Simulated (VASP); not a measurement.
# Mg3SeO (Pm-3m) in VASP: notebook

Runs on Mg3SeO. Level: PBE. Tasks: single point.

All numbers are computed with VASP 6.6.1; they aren't measurements. Logs are shortened: lines on timing, memory, paths and dates and some standing lists are left out, and cuts for length are marked.

## (1) The cell of the first run

Symmetry: Pm-3m, No. 221, cubic system. The conventional cell has a = 4.186 Å, b = 4.186 Å, c = 4.186 Å, α = 90.00°, β = 90.00°, γ = 90.00°. Within 2.8 Å of Mg (site symmetry 4/mmm) lie 2 Se at 2.09 Å. Within 2.8 Å of Se (site symmetry m-3m) lie 6 Mg at 2.09 Å. O (site symmetry m-3m) has 12 Mg at 2.96 Å and 8 Se at 3.63 Å within 3.9 Å.

The cell was generated, and may not be a known phase.

## (2) Single point, PBE, collinear spin, ferromagnetic start

INCAR reads:

```
SYSTEM = Mg3SeO
  PREC = Accurate
  ENCUT = 600
  EDIFF = 1E-6
  ISMEAR = 0
  SIGMA = 0.1
  LREAL = .FALSE.
  LASPH = .TRUE.
  NELM = 200
  ALGO = Normal
  ISIF = 2
  LWAVE = .FALSE.
  LCHARG = .FALSE.
  ISPIN = 2
  MAGMOM = 0 0 0 0 1
  LORBIT = 11
  GGA = PE
  NBANDS = 21
  GGA_COMPAT = .FALSE.
```

KPOINTS reads:

```
regular mesh
0
G
  4 4 4
  0 0 0
```

POSCAR reads:

```
Mg3SeO
1.0
    4.1862299800      0.0000000000      0.0000000000
    0.0000000000      4.1862299800      0.0000000000
    0.0000000000      0.0000000000      4.1862299800
Mg Se O
3 1 1
Direct
    0.5000000000      0.5000000000      0.0000000000
    0.0000000000      0.5000000000      0.5000000000
    0.5000000000      0.0000000000      0.5000000000
    0.5000000000      0.5000000000      0.5000000000
    0.0000000000      0.0000000000      0.0000000000
```

Potentials or basis: VASP PAW PBE potentials, release 64 (Mg, Se, O).

Launch:

```
$ cat potpaw_PBE.64/Mg/POTCAR potpaw_PBE.64/Se/POTCAR potpaw_PBE.64/O/POTCAR > POTCAR
$ mpirun -np 1 vasp_std > vasp.out
```

OUTCAR:

```text
SYSTEM = Mg3SeO
   PREC = Accurate
   ENCUT = 600
   EDIFF = 1E-6
   ISMEAR = 0
   LREAL = .FALSE.
   LASPH = .TRUE.
   NELM = 200
   ISIF = 2
   ISPIN = 2
   LORBIT = 11
   GGA = PE

 ion  position               nearest neighbor table
   1  0.500  0.500  0.000-   4 2.09   4 2.09   2 2.96   2 2.96   3 2.96   3 2.96   3 2.96   3 2.96
                             2 2.96   2 2.96
   2  0.000  0.500  0.500-   4 2.09   4 2.09   1 2.96   1 2.96   3 2.96   1 2.96   3 2.96   3 2.96
                             1 2.96   3 2.96
   3  0.500  0.000  0.500-   4 2.09   4 2.09   1 2.96   1 2.96   1 2.96   2 2.96   2 2.96   1 2.96
                             2 2.96   2 2.96
   4  0.500  0.500  0.500-   1 2.09   2 2.09   3 2.09   1 2.09   3 2.09   2 2.09
   5  0.000  0.000  0.000-

  LATTYP: Found a simple cubic cell.
 ALAT       =     4.1862299800

  Lattice vectors:

 A1 = (   4.1862299800,   0.0000000000,   0.0000000000)
 A2 = (   0.0000000000,   4.1862299800,   0.0000000000)
 A3 = (   0.0000000000,   0.0000000000,   4.1862299800)

Analysis of symmetry for initial positions (statically):
=====================================================================
 Subroutine PRICEL returns:
 Original cell was already a primitive cell.

 Routine SETGRP: Setting up the symmetry group for a
 simple cubic supercell.

 Subroutine GETGRP returns: Found 48 space group operations
 (whereof 48 operations were pure point group operations)
 out of a pool of 48 trial point group operations.

The static configuration has the point symmetry O_h .

Analysis of symmetry for dynamics (positions and initial velocities):
=====================================================================
 Subroutine PRICEL returns:
 Original cell was already a primitive cell.

 Routine SETGRP: Setting up the symmetry group for a
 simple cubic supercell.

 Subroutine GETGRP returns: Found 48 space group operations
 (whereof 48 operations were pure point group operations)
 out of a pool of 48 trial point group operations.

The dynamic configuration has the point symmetry O_h .

Analysis of structural, dynamic, and magnetic symmetry:
=====================================================================
 Subroutine PRICEL returns:
 Original cell was already a primitive cell.

 Routine SETGRP: Setting up the symmetry group for a
 simple cubic supercell.

 Subroutine GETGRP returns: Found 48 space group operations
 (whereof 48 operations were pure point group operations)
 out of a pool of 48 trial point group operations.

The overall configuration has the point symmetry O_h .

 Subroutine INISYM returns: Found 48 space group operations
 (whereof 48 operations are pure point group operations),
 and found     1 'primitive' translations

----------------------------------------------------------------------------------------

                                     Primitive cell

  volume of cell :      73.3617

  direct lattice vectors                    reciprocal lattice vectors
     4.186229980  0.000000000  0.000000000     0.238878419  0.000000000  0.000000000
     0.000000000  4.186229980  0.000000000     0.000000000  0.238878419  0.000000000
     0.000000000  0.000000000  4.186229980     0.000000000  0.000000000  0.238878419

  length of vectors
     4.186229980  4.186229980  4.186229980     0.238878419  0.238878419  0.238878419

  position of ions in fractional coordinates (direct lattice)
     0.500000000  0.500000000  0.000000000
     0.000000000  0.500000000  0.500000000
     0.500000000  0.000000000  0.500000000
     0.500000000  0.500000000  0.500000000
     0.000000000  0.000000000  0.000000000

  ion indices of the primitive-cell ions
   primitive index   ion index
                 1           1
                 2           2
                 3           3
                 4           4
                 5           5

----------------------------------------------------------------------------------------

 KPOINTS: regular mesh

[... 26 lines left out ...]
  0.500000  0.000000  0.000000      3.000000
  0.250000  0.250000  0.000000     12.000000
  0.500000  0.250000  0.000000     12.000000
  0.500000  0.500000  0.000000      3.000000
  0.250000  0.250000  0.250000      8.000000
  0.500000  0.250000  0.250000     12.000000
  0.500000  0.500000  0.250000      6.000000
  0.500000  0.500000  0.500000      1.000000
   k-points           NKPTS =     10   k-points in BZ     NKDIM =     10   number of bands    NBANDS=     21
   number of dos      NEDOS =    301   number of ions     NIONS =      5
   total plane-waves  NPLWV =  46656
   dimension x,y,z NGX =    36 NGY =   36 NGZ =   36
   dimension x,y,z NGXF=    72 NGYF=   72 NGZF=   72
   ions per type =               3   1   1
   NGX,Y,Z   is equivalent  to a cutoff of  14.30, 14.30, 14.30 a.u.
   NGXF,Y,Z  is equivalent  to a cutoff of  28.59, 28.59, 28.59 a.u.
 SYSTEM =  Mg3SeO
   PREC   = accura    normal or accurate (medium, high low for compatibility)
   ISTART =      0    job   : 0-new  1-cont  2-samecut
   ICHARG =      2    charge: 1-file 2-atom 10-const
   ISPIN  =      2    spin polarized calculation?
   LNONCOLLINEAR =      F non collinear calculations
   LSORBIT =      F    spin-orbit coupling
   LASPH  =      T    aspherical Exc in radial PAW
   ENCUT  =  600.0 eV  44.10 Ry    6.64 a.u.   8.36  8.36  8.36*2*pi/ulx,y,z
   NELM   =    200;   NELMIN=  2; NELMDL= -5     # of ELM steps
   EDIFF  = 0.1E-05   stopping-criterion for ELM
   LREAL  =      F    real-space projection
   EDIFFG = 0.1E-04   stopping-criterion for IOM
   NSW    =      0    number of steps for IOM
   IBRION =     -1    ionic relax: 0-MD 1-quasi-New 2-CG
   NFREE  =      0    steps in history (QN), initial steepest desc. (CG)
   ISIF   =      2    stress and relaxation
   ISYM   =      2    0-nonsym 1-usesym 2-fastsym
   POTIM  = 0.5000    time-step for ionic-motion
   TEBEG  =    0.0;   TEEND  =   0.0 temperature during run
   PSTRESS=    0.0 pullay stress
   NELECT =      18.0000    total number of electrons
   NUPDOWN=      -1.0000    fix difference up-down
   EMIN   =  10.00;   EMAX   =-10.00  energy-range for DOS
   EFERMI =   0.00;   METHOD = LEGACY
   ISMEAR =     0;   SIGMA  =   0.10  broadening in eV -4-tet -1-fermi 0-gaus
   EFERMI_NEDOS =   21; number of points for ismear=-14 and -15
   IALGO  =     38    algorithm
   IMIX   =      4    mixing-type and parameters
     AMIX     =   0.40;   BMIX     =  1.00
     AMIX_MAG =   1.60;   BMIX_MAG =  1.00
  volume/ion in A,a.u.               =      14.67        99.01
  Fermi-wavevector in a.u.,A,eV,Ry     =   1.024887  1.936755 14.291465  1.050393
  Thomas-Fermi vector in A             =   2.158698
   LORBIT       =     11    0 simple, 1 ext, 2 COOP (PROOUT), +10 PAW based schemes
   GGA     = PE    functional components
   LHFCALC =     F    Hartree Fock is set to
   AEXX    =    0.0000 exact exchange contribution
   IVDW    =     0    specifies the selected vdW correction
   LEPSILON=     F    determine dielectric tensor
   LRPA    =     F    only Hartree local field effects (RPA)
 spin polarized calculation
 Gauss-broadening in eV      SIGMA  =   0.10
  energy-cutoff  :      600.00
  volume of cell :       73.36
 maximum number of plane-waves:      2469
 NGX is ok and might be reduce to    36

 number of electron      18.0000002 magnetization      -0.0006603

 number of electron      18.0000002 magnetization       0.0000451

 Free energy of the ion-electron system (eV)
  ---------------------------------------------------
  ext. energy  EPLUGINS =         0.00000000
  ---------------------------------------------------
  free energy    TOTEN  =        -6.90968129 eV

  energy without entropy =       -6.90486058  energy(sigma->0) =       -6.90727093

 E-fermi :   6.7948     XC(G=0):  -9.9900

 val. band max:        6.2995133437   @ k =   0.0000   0.0000   0.0000
 cond. band min:       6.8252440306   @ k =   0.2500   0.0000   0.0000
 fundamental gap:      0.5257306869
 Fermi energy:         6.7947903210

 spin component 1

 k-point     1 :       0.0000    0.0000    0.0000
  band No.  band energies     occupation
      1     -12.2975      1.00000
      2     -11.1097      1.00000
      3      -1.4178      1.00000
      4      -1.4178      1.00000
      5      -1.4178      1.00000
      6       3.2408      1.00000
[... 229 lines left out ...]
     20      16.8673      0.00000
     21      16.8674      0.00000
 Fermi energy:         6.7947903210

 spin component 2

 k-point     1 :       0.0000    0.0000    0.0000
  band No.  band energies     occupation
      1     -12.2975      1.00000
      2     -11.1097      1.00000
      3      -1.4178      1.00000
      4      -1.4178      1.00000
      5      -1.4178      1.00000
      6       3.2408      1.00000
[... 229 lines left out ...]
     20      16.8674      0.00000
     21      16.8674      0.00000

------------------------ aborting loop because EDIFF is reached ----------------------------------------

  FORCE on cell =-STRESS in cart. coord.  units (eV):
  Direction    XX          YY          ZZ          XY          YZ          ZX
  --------------------------------------------------------------------------------------
  -------------------------------------------------------------------------------------
  Total       23.8080263     23.8080263     23.8080263      0.0000000      0.0000000     -0.0000000
  in kB      519.9537635    519.9537635    519.9537635      0.0000000      0.0000000     -0.0000000
  external PRESSURE =     519.9537635 kB  Pullay stress =       0.0000000 kB

 VOLUME and BASIS-vectors are now :
 -----------------------------------------------------------------------------
  energy-cutoff  :      600.00
  volume of cell :       73.36
      direct lattice vectors                 reciprocal lattice vectors
     4.186229980  0.000000000  0.000000000     0.238878419  0.000000000  0.000000000
     0.000000000  4.186229980  0.000000000     0.000000000  0.238878419  0.000000000
     0.000000000  0.000000000  4.186229980     0.000000000  0.000000000  0.238878419

 POSITION                                       TOTAL-FORCE (eV/Angst)
 -----------------------------------------------------------------------------------
      2.09311      2.09311      0.00000         0.000000      0.000000      0.000000
      0.00000      2.09311      2.09311         0.000000      0.000000      0.000000
      2.09311      0.00000      2.09311         0.000000      0.000000      0.000000
      2.09311      2.09311      2.09311         0.000000      0.000000      0.000000
      0.00000      0.00000      0.00000         0.000000      0.000000      0.000000
 -----------------------------------------------------------------------------------
    total drift:                                0.000000      0.000000      0.000000

  FREE ENERGIE OF THE ION-ELECTRON SYSTEM (eV)
  ---------------------------------------------------
  free  energy   TOTEN  =        -6.9096812915 eV

  energy  without entropy=       -6.9048605752  energy(sigma->0) =       -6.90727093

 total charge

# of ion       s       p       d       tot
------------------------------------------
    1        0.208   0.247   0.082   0.537
    2        0.208   0.247   0.082   0.537
    3        0.208   0.247   0.082   0.537
    4        1.504   3.032   0.116   4.652
    5        1.628   3.119   0.000   4.747
--------------------------------------------------
tot          3.755   6.892   0.362  11.009

 magnetization (x)

# of ion       s       p       d       tot
------------------------------------------
    1        0.000  -0.000  -0.000  -0.000
    2        0.000  -0.000  -0.000  -0.000
    3        0.000  -0.000  -0.000  -0.000
    4       -0.000  -0.000   0.000  -0.000
    5       -0.000  -0.000   0.000  -0.000
--------------------------------------------------
tot         -0.000  -0.000  -0.000  -0.000
```

Run time: 72 s. Hardware: 1 thread of Intel Xeon 8481C, shared host; peak memory 0.25 GiB.

Results:

- Free energy: -6.9097 eV
- Pressure: 52.0 GPa
- Band gap on the k mesh: zero (filled and empty bands overlap)
- Net moment: 0.00 μB per cell
- Valence electrons inside the program's atomic spheres: Mg 0.54; Se 4.65; O 4.75

Levels at points of the mesh, in eV from the Fermi level:
Spin up:
| k point | band 6 | band 7 | band 8 | band 9 | band 10 | band 11 | band 12 | band 13 |
| --- | --- | --- | --- | --- | --- | --- | --- | --- |
| (0.00, 0.00, 0.00) | -3.55 | -3.55 | -3.55 | -3.09 | -0.50 | -0.50 | 2.84 | 2.84 |
| (0.50, 0.00, 0.00) | -5.16 | -4.00 | -4.00 | 0.59 | 0.72 | 1.50 | 1.63 | 1.63 |
| (0.50, 0.50, 0.00) | -3.98 | -3.98 | -3.74 | -2.25 | 0.51 | 0.94 | 0.94 | 2.86 |
| (0.50, 0.50, 0.50) | -5.19 | -5.19 | -5.19 | 0.39 | 0.39 | 0.39 | 4.54 | 4.61 |
Spin down:
```csv
k point,band 6,band 7,band 8,band 9,band 10,band 11,band 12,band 13
"(0.00, 0.00, 0.00)",-3.55,-3.55,-3.55,-3.09,-0.50,-0.50,2.84,2.84
"(0.50, 0.00, 0.00)",-5.16,-4.00,-4.00,0.59,0.72,1.50,1.63,1.63
"(0.50, 0.50, 0.00)",-3.98,-3.98,-3.74,-2.25,0.51,0.94,0.94,2.86
"(0.50, 0.50, 0.50)",-5.19,-5.19,-5.19,0.39,0.39,0.39,4.54,4.61
```

Caveat: the k points lie up to 0.38 Å⁻¹ apart, too coarse for converged energies and pressures of a metal.

## (3) Single point, PBE, collinear spin, ferromagnetic start

This run uses another cell than the first one, of 25.33 Å³/atom.

INCAR reads:

```
  PREC = Accurate
  ENCUT = 600
  EDIFF = 1E-6
  ISMEAR = 0
  SIGMA = 0.1
  LREAL = F
  LASPH = T
  NELM = 200
  ALGO = Normal
  ISIF = 2
  LWAVE = F
  LCHARG = F
  ISPIN = 2
  MAGMOM = 0 0 0 0 1
  LORBIT = 11
  GGA = PE
  NBANDS = 21
  GGA_COMPAT = F
```

KPOINTS reads:

```
regular mesh
0
Gamma
  4 4 4
```

Changes to POSCAR since step 2:

```diff
@@ -2,5 +2,5 @@
 1.0
-    4.1862299800      0.0000000000      0.0000000000
-    0.0000000000      4.1862299800      0.0000000000
-    0.0000000000      0.0000000000      4.1862299800
+    5.0220344387      0.0000000000      0.0000000000
+    0.0000000000      5.0220344387      0.0000000000
+    0.0000000000      0.0000000000      5.0220344387
 Mg Se O
```

Potentials or basis: VASP PAW PBE potentials, release 64 (Mg, Se, O).

Launch:

```
$ cat potpaw_PBE.64/Mg/POTCAR potpaw_PBE.64/Se/POTCAR potpaw_PBE.64/O/POTCAR > POTCAR
$ mpirun -np 1 vasp_std > vasp.out
```

Run time: 3 min. Hardware: 1 thread of Intel Xeon 8481C, shared host; peak memory 0.31 GiB.

It converged, with:

| Quantity | Value |
| --- | --- |
| Free energy | -11.9375 eV |
| Pressure | -0.2 GPa |
| Band gap on the k mesh | zero (filled and empty bands overlap) |
| Net moment | 0.00 μB per cell |
| Valence electrons inside the program's atomic spheres | Mg 0.31; Se 4.05; O 4.69 |

Levels at points of the mesh, in eV from the Fermi level:
Spin up:
```tsv
k point	band 5	band 6	band 7	band 8	band 9	band 10	band 11	band 12	band 13	band 14
(0.00, 0.00, 0.00)	-5.88	-2.75	-1.38	-1.38	-1.38	-0.36	-0.36	3.87	3.87	3.87
(0.50, 0.00, 0.00)	-5.79	-2.81	-1.50	-1.50	0.03	0.29	0.62	2.12	2.12	2.42
(0.50, 0.50, 0.00)	-5.72	-1.68	-1.68	-1.37	-0.67	-0.55	1.85	1.85	2.11	2.11
(0.50, 0.50, 0.50)	-6.54	-2.22	-2.22	-2.22	0.87	0.87	0.87	2.74	2.74	2.74
```
Spin down:
```
           k point  band 6  band 7  band 8  band 9  band 10  band 11  band 12  band 13
(0.00, 0.00, 0.00)   -2.75   -1.39   -1.39   -1.39    -0.36    -0.36     3.87     3.87
(0.50, 0.00, 0.00)   -2.81   -1.50   -1.50    0.03     0.29     0.62     2.12     2.12
(0.50, 0.50, 0.00)   -1.68   -1.68   -1.37   -0.67    -0.55     1.85     1.85     2.11
(0.50, 0.50, 0.50)   -2.22   -2.22   -2.22    0.87     0.87     0.87     2.74     2.74
```

[end of part 1 of 2]

The gap in the log of VASP goes by the Fermi energy; the results here count the filled bands.